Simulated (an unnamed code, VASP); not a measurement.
**Sb: VASP beside the unnamed code**

```
Sb
1.0
     3.18195    0.00000    0.00000
    -1.59097    2.75565    0.00000
     0.00000    0.00000   10.77455
Sb
4
Direct
  0.00000 0.00000 0.00000
  0.00000 0.00000 0.50000
  0.33333 0.66667 0.25000
  0.66667 0.33333 0.75000
```

Alike in both runs: task single point; functional LDA; k mesh 13 × 13 × 4; occupations fermi-dirac, width 0.1 eV; no spin polarisation.

|  | VASP | unnamed code |
| --- | --- | --- |
| version | VASP 6.6.1 | unnamed code |
| potentials or method | VASP PAW LDA potentials, release 64 (Sb), cutoff 520 eV | plane waves (420 eV) with PAW, scalar-relativistic |
| valence electrons in the cell | 20 | 60 |

```csv
,VASP,unnamed code,unnamed code less VASP
pressure (GPa),7.6,7.4,-0.27
"traceless stress, the component that is largest in VASP (GPa)",-0.78,-0.74,+0.035
```

LDA's correlation is that of Perdew and Zunger in VASP and of Perdew and Wang (1992) in the unnamed code. VASP's potentials hold 20 valence electrons a cell and the unnamed code's 60, so a difference there can come from the potentials and not from the codes.

Spin-orbit coupling is off throughout.

Time and hardware:

- unnamed code: 7 s of wall time on 2 threads of an Arm Neoverse V1, started by `dft run input.yaml --threads 2 --pin off --max-ram 5120MiB --backend cpu --events-out ev --progress --plain --runs-dir out`.

Each run was timed once on a shared host, so it is rough. A time includes anything else that the run computed. The unnamed code was a development build.
